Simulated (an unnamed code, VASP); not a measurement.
## Two plane-wave programs on Os

```
CELL_PARAMETERS angstrom
2.10756 0.00000 0.00000
0.00000 2.10756 0.00000
0.00000 0.00000 6.29093
ATOMIC_POSITIONS crystal
Os 0.00000 0.00000 0.50000
```

Alike in both runs: task relaxation of cell and atoms; functional PBE; k mesh 8 × 8 × 4; occupations gaussian, width 0.1 eV; no spin polarisation.

|  | VASP | unnamed code |
| --- | --- | --- |
| version | VASP 6.6.1 | unnamed code |
| potentials or method | VASP PAW PBE potentials, release 64 (Os), cutoff 600 eV | scalar-relativistic, plane waves, PAW |
| valence electrons in the cell | 8 | 16 |

|  | VASP | unnamed code | unnamed code less VASP |
| --- | --- | --- | --- |
| gap on the k mesh at the Fermi level, each at its own relaxed structure (eV) | none | none | - |
| relaxed volume (Å³/atom) | 36.86 | 16.92 | -19.945 |
| relaxed cell length with the largest relative difference (Å) | 6.291 | 2.712 | -3.5783 |

A gap of «none» marks a metal or a gap that the smearing closes. One of these differences is far larger than is usual between the two programs; its cause wasn't traced. VASP's potentials hold 8 valence electrons a cell and the unnamed code's 16, so a difference there can come from the potentials and not from the codes.

The k mesh is coarse, so the values compare programs but aren't converged. Spin-orbit coupling is off throughout. Noted on VASP's run: the volume moved by over 15 %.

Cost of the runs:

- unnamed code: 59 s of wall time on 1 thread of an Intel Xeon at 2.5 GHz (Skylake/Cascade Lake), started by `dft run input.yaml --threads 1 --pin off --max-ram 2560MiB --backend cpu --events-out ev --progress --plain --runs-dir out`.

Each run was timed once on a host shared with other jobs, which can slow it. The unnamed code's time covers its whole relaxation, of 22 steps. The unnamed code was a development build. These times show the scale of the cost.
